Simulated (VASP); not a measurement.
Write the native input for VASP 6.6.1 that does the following.

```
Task                   : single point
Functional             : PBE
Potentials or basis    : VASP PAW PBE potentials, release 64 (Au)
Cutoff                 : 400 eV
k mesh                 : 2 × 2 × 1
Occupations            : fermi-dirac, width 0.15 eV
Spin                   : no spin polarisation
Dipole correction      : no
Further INCAR settings : ALGO = Normal; EDIFF = 1e-06; NBANDS = 78; NELMDL = -8
```

The structure of Au lies in POSCAR:

```
Au
1.0
    5.7699910000      0.0000000000      0.0000000000
    2.8849960000      4.9969590000      0.0000000000
    0.0000000000      0.0000000000     16.7111780000
Au
12
Direct
    0.1666696938      0.1666613634      0.0598401860
    0.6666704737      0.1666613634      0.0598401860
    0.1666679892      0.6666654659      0.0598401860
    0.6666687691      0.6666654659      0.0598401860
    0.0478981552      0.2095074224      0.2365602233
    0.5382701305      0.2187130213      0.2498926168
    0.0350674682      0.7257413959      0.2212411357
    0.5757170020      0.7146346408      0.2689995882
   -0.1386931954      0.1390845912      0.4363007802
    0.3285949859      0.1649603289      0.4135734776
   -0.1533264436      0.6736897381      0.4311305882
    0.3551305143      0.6179558407      0.4140641671
```

The input as run:

INCAR

```
SYSTEM = Au
PREC = Accurate
ENCUT = 400
EDIFF = 1E-6
ISMEAR = -1
SIGMA = 0.15
LREAL = .False.
LASPH = .True.
NELM = 120
ALGO = Normal
ISIF = 2
LWAVE = .False.
LCHARG = .False.
GGA = PE
NBANDS = 78
GGA_COMPAT = .False.
NELMDL = -8
```

KPOINTS

```
regular mesh
0
Gamma
  2 2 1
  0 0 0
```

Potentials or basis: VASP PAW PBE potentials, release 64 (Au).

The run is started by

```sh
$ cat potpaw_PBE.64/Au/POTCAR > POTCAR
$ mpirun -np 1 vasp_std > vasp.out
```

Results of the run:

```
Largest force          : 0.818 eV/Å
Band gap on the k mesh : zero (bands 66 and 67 overlap by 0.58 eV)
```

Caveat: the k points lie up to 0.63 Å⁻¹ apart, too coarse for converged energies and pressures of a metal; the atoms stand as in a frame of molecular dynamics; there is no dipole correction, which matters where the two faces differ; spin-orbit coupling is left out, which moves the levels of the heavy elements.

It took 3.3 min on 1 thread of Intel Xeon 8481C, on a shared host, peak memory 0.42 GiB.
